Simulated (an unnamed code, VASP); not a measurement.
## Ti3Al5 in VASP and in the unnamed code

```
Ti Al
1.0
     3.88544    0.00000    0.00000
     0.00000    4.00179    0.00000
     0.00000    0.00000    8.41480
Ti Al
3 5
Cartesian
  0.0000 2.0009 2.2267
  0.0000 2.0009 6.1881
  1.9427 2.0009 0.0000
  0.0000 0.0000 0.0000
  0.0000 0.0000 4.2074
  1.9427 2.0009 4.2074
  1.9427 0.0000 2.0339
  1.9427 0.0000 6.3809
```

Change from the starting cell: strain +0.0450 x Voigt [0, 0, 1, 0, 0, 0], atoms carried along.

Alike in both runs: task single point; functional PBEsol; k mesh 10 × 10 × 6; occupations gaussian, width 0.15 eV; no spin polarisation.

|  | VASP | unnamed code |
| --- | --- | --- |
| version | VASP 6.6.1 | unnamed code |
| potentials or method | VASP PAW PBE potentials, release 64 (Ti_sv, Al) | scalar-relativistic, plane waves, PAW |
| plane-wave cutoff (eV) | 550 | 420 |
| valence electrons in the cell | 51 | 51 |

```csv
,VASP,unnamed code,unnamed code less VASP
gap on the k mesh at the Fermi level (eV),none,none,-
pressure (GPa),-4.6,-4.7,-0.08
"traceless stress, the component that is largest in VASP (GPa)",-3.79,-3.78,+0.009
rms of the force components (eV/Å),0.038,0.041,+0.0026
```

VASP's potentials were made for PBE, not for PBEsol. Atom by atom the forces differ by 0.003 eV/Å (rms over components). A gap of «none» marks a metal or a gap that the smearing closes. The functional is the same, so the differences come from potentials, cutoffs and numerics.

Cost of the runs:

- unnamed code: 17 s of wall time on 2 threads of an Arm Neoverse V2, started by `dft run input.yaml --threads 2 --pin off --max-ram 5120MiB --backend cpu --events-out ev --progress --plain --runs-dir out`.

Each time is that of a single run on a shared host, so it is rough. A run may also have computed things that aren't shown. The unnamed code was a development build. These times show the scale of the cost.
